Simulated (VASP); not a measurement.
## Mg3Sn2N2: relaxation of cell and atoms with PBE

Mg3Sn2N2:

```
Mg Sn N
1.0
     3.30000    0.00000    0.00000
    -1.65000    2.85788    0.00000
     0.00000    0.00000   12.92000
Mg Sn N
3 2 2
Direct
  0.00000 0.00000 0.00000
  0.66667 0.33333 0.18600
  0.33333 0.66667 0.81400
  0.00000 0.00000 0.39000
  0.00000 0.00000 0.61000
  0.66667 0.33333 0.91000
  0.33333 0.66667 0.09000
```

- Program: VASP 6.6.1
- Task: relaxation of cell and atoms
- Functional: PBE
- Potentials or basis: VASP PAW PBE potentials, release 64 (Mg, Sn_d, N)
- Cutoff: 600 eV
- k mesh: 6 × 6 × 2
- Occupations: gaussian, width 0.2 eV
- Spin: no spin polarisation
- Dipole correction: no
- Further INCAR settings: ALGO = Normal; EDIFF = 1e-06; IBRION = 2; EDIFFG = -0.08; NSW = 36; ISIF = 3

| Item | Value |
| --- | --- |
| Relaxed volume | 17.38 Å³/atom |
| Relaxed cell | a = 3.259 Å, b = 3.259 Å, c = 13.225 Å, α = 90.00°, β = 90.00°, γ = 120.00° |
| Space group after relaxing (to 0.1 Å) | P-3m1 (No. 164) |
| Energy gained by relaxing | 155.9 meV/atom |
| Ionic steps | 9 |
| Pressure after relaxing | -0.2 GPa |
| Largest force after relaxing | 0.022 eV/Å |
| Band gap on the k mesh | zero (bands 22 and 23 overlap by 1.67 eV) |

Forces on the atoms (eV/Å):
```
Mg   0.000  0.000  0.000
Mg   0.000  0.000 -0.002
Mg   0.000  0.000  0.002
Sn   0.000  0.000  0.022
Sn   0.000  0.000 -0.022
N    0.000  0.000  0.005
N    0.000  0.000 -0.005
```

Stress tensor (GPa, compression positive):
```
-0.32  0.00  0.00
 0.00 -0.32  0.00
 0.00  0.00 -0.08
```

Step by step:
| step | energy change (eV) | largest force (eV/Å) | pressure (GPa) | volume (Å³) |
| --- | --- | --- | --- | --- |
| 1 | 0.0000 | 2.2614 | -3.26 | 121.85 |
| 2 | -0.8135 | 1.1522 | 0.74 | 115.68 |
| 3 | -0.9354 | 0.4660 | 3.97 | 112.63 |
| 4 | -1.0512 | 0.3252 | 0.12 | 118.77 |
| 5 | -1.0524 | 0.3123 | -0.28 | 119.51 |
| 6 | -1.0666 | 0.1975 | -0.03 | 119.52 |
| 7 | -1.0736 | 0.1921 | 0.34 | 119.54 |
| 8 | -1.0849 | 0.1208 | 0.10 | 120.36 |
| 9 | -1.0913 | 0.0220 | -0.24 | 121.68 |

Final structure:
```xyz
7
Lattice="3.2594 0.0000 0.0000 -1.6297 2.8228 0.0000 0.0000 0.0000 13.2247" Properties=species:S:1:pos:R:3 pbc="T T T"
Mg    0.0000    0.0000   13.2247
Mg    1.6297    0.9409    2.1703
Mg    0.0000    1.8818   11.0544
Sn    0.0000    0.0000    5.0838
Sn    0.0000    0.0000    8.1409
N     1.6297    0.9409   11.8796
N     0.0000    1.8818    1.3452
```

Levels at points of the mesh, in eV from the Fermi level:
```tsv
k point	band 20	band 21	band 22	band 23	band 24	band 25
(0.00, 0.00, 0.00)	0.19	0.19	0.76	2.82	5.46	6.59
(0.50, 0.00, 0.00)	-1.13	-0.87	-0.46	-0.05	2.61	3.04
(0.00, 0.00, 0.50)	-0.09	0.19	0.19	3.94	4.46	6.59
(0.50, 0.00, 0.50)	-0.87	-0.86	-0.46	-0.40	2.49	3.31
```

It took 3.8 min on 1 thread of Intel(R) Xeon(R) 6975P-C (Granite Rapids), with other jobs on the host, peak memory 0.32 GiB.

Caveat: the k points lie up to 0.37 Å⁻¹ apart in the final cell, too coarse for converged energies and pressures of a metal; spin-orbit coupling is left out, which moves the levels of the heavy elements.
